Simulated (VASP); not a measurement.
# AlP: single point with PBE

Crystal: AlP.

```
Al P
1.0
     0.00000    2.58067    2.58067
     2.58067    0.00000    2.58067
     2.58067    2.58067    0.00000
Al P
1 1
Direct
  0.00000 0.00000 0.00000
  0.25000 0.25000 0.25000
```

```yaml
Program: VASP 6.6.1
Task: single point
Functional: PBE
Potentials_or_basis: VASP PAW PBE potentials, release 64 (Al, P)
Cutoff: 500 eV
k_mesh: 2 × 2 × 2
Occupations: gaussian, width 0.01 eV
Spin: no spin polarisation
```

The pressure is 33.3 GPa and the band gap on the k mesh is 0.97 eV, indirect (least direct gap 3.53 eV).

Levels at points of the mesh, in eV from the valence-band top:
```csv
k point,band 2,band 3,band 4,band 5,band 6,band 7
"(0.00, 0.00, 0.00)",0.00,0.00,0.00,4.56,4.56,4.56
"(0.50, 0.00, 0.00)",-6.52,-0.89,-0.89,3.31,4.58,4.58
"(0.50, 0.50, 0.00)",-6.09,-2.56,-2.56,0.97,2.15,12.32
```

It took 3 s on 1 thread of AMD EPYC 7R43 64-Core Processor (Zen 3) (shared host), peak memory 0.11 GiB.

Caveat: the k points lie up to 1.05 Å⁻¹ apart. A k mesh can miss the band edges.
